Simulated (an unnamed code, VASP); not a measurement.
Nb: VASP beside the unnamed code

The input INCAR:

```
SYSTEM = Nb
PREC = Accurate
ENCUT = 500
EDIFF = 1E-6
ISMEAR = -1
SIGMA = 0.05
LREAL = .False.
LASPH = .True.
NELM = 120
ALGO = Normal
ISIF = 2
LWAVE = .False.
LCHARG = .False.
GGA = PE
NBANDS = 12
GGA_COMPAT = .False.
```

KPOINTS

```
regular mesh
0
Gamma
  9 9 9
  0 0 0
```

The input POSCAR:

```
Nb
1.0
   -1.6473105000      1.6473105000      1.6639500000
    1.6473105000     -1.6473105000      1.6639500000
    1.6473105000      1.6473105000     -1.6639500000
Nb
1
Direct
    0.0000000000      0.0000000000      0.0000000000
```

input.yaml

```yaml
crystal:
  lattice:
    - [-1.6473105, 1.6473105, 1.66395]
    - [1.6473105, -1.6473105, 1.66395]
    - [1.6473105, 1.6473105, -1.66395]
  atoms:
    - { symbol: Nb, position: [0.0, 0.0, 0.0] }
hamiltonian:
  xc: pbe
  pseudopotentials: { kind: paw }
kpoints:
  mp_grid: { grid: [9, 9, 9] }
scf:
  occupations: { method: fermi_dirac, width: 0.05 }
output:
  forces: true
  stress: true
  eigenvalues: true
  write_density: true
  write_potential: true
  elf: true
  volumetric_format: npy
```

Alike in both runs: task single point; functional PBE; k mesh 9 × 9 × 9; occupations fermi-dirac, width 0.05 eV; no spin polarisation.

```csv
,VASP,unnamed code
version,VASP 6.6.1,unnamed code
potentials or method,"VASP PAW PBE potentials, release 64 (Nb_sv)",unnamed-code PAW
plane-wave cutoff (eV),500,420
valence electrons in the cell,13,13
```

The unnamed code gave:

```
gap on the k mesh at the Fermi level (eV)                     : none
pressure (GPa)                                                : 0.4
traceless stress, the component that is largest in VASP (GPa) : -1.00
```

Problem. Which values does VASP return?

Solution. gap on the k mesh at the Fermi level (eV): none; pressure (GPa): 0.0; traceless stress, the component that is largest in VASP (GPa): -1.00.

A gap of «none» marks a metal or a gap that the smearing closes. With one functional, cell and mesh, what is left measures potentials, basis and numerics.

Run times:

|  | VASP | unnamed code |
| --- | --- | --- |
| wall time | not given | 0.72 s |
| run on | 1 core | 2 threads |
| processor | Intel Xeon 8259CL | Arm Neoverse V1 |
| launch command | `mpirun -np 1 vasp_std > vasp.out` | `dft run input.yaml --threads 2 --pin off --max-ram 5632MiB --backend cpu --events-out ev --progress --plain --runs-dir out` |

Each run was timed once on a shared host, so it is rough. A time includes anything else that the run computed. The unnamed code was a development build.
